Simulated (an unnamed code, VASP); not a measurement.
# Two plane-wave programs on ZnO

```
Zn O
1.0
     3.23006    0.00000    0.00000
    -1.61503    2.79731    0.00000
     0.00000    0.00000    5.21411
Zn O
2 2
Direct
  0.33333 0.66667 0.50003
  0.66667 0.33333 0.00003
  0.66667 0.33333 0.37898
  0.33333 0.66667 0.87898
```

Alike in both runs: task single point; functional LDA; k mesh 9 × 9 × 6; occupations gaussian, width 0.02 eV; no spin polarisation.

```csv
,VASP,unnamed code
version,VASP 6.6.1,unnamed code
potentials or method,"VASP PAW LDA potentials, release 64 (Zn, O_h)","scalar-relativistic, plane waves, PAW"
plane-wave cutoff (eV),1340,420
valence electrons in the cell,36,36
```

```tsv
	VASP	unnamed code	unnamed code less VASP
gap on the k mesh at the Fermi level (eV)	0.75	0.74	-0.010
least direct gap on the mesh (eV)	0.75	0.74	-0.010
pressure (GPa)	-4.8	-5.7	-0.94
traceless stress, the component that is largest in VASP (GPa)	0.08	0.10	+0.011
```

LDA's correlation is that of Perdew and Zunger in VASP and of Perdew and Wang (1992) in the unnamed code.

Run times:

|  | VASP | unnamed code |
| --- | --- | --- |
| wall time | not given | 7.4 s |
| run on | 1 core | 2 threads |
| processor | Intel Xeon Platinum 8488C (Sapphire Rapids) | Intel Xeon at 2.5 GHz (Skylake/Cascade Lake) |
| launch command | `mpirun -np 1 vasp_std > vasp.out` | `dft run input.yaml --threads 2 --pin off --max-ram 5120MiB --backend cpu --events-out ev --progress --plain --runs-dir out` |

Each run was timed once on a host shared with other jobs, which can slow it. A time includes anything else that the run computed. The unnamed code was a development build. These times show the scale of the cost.
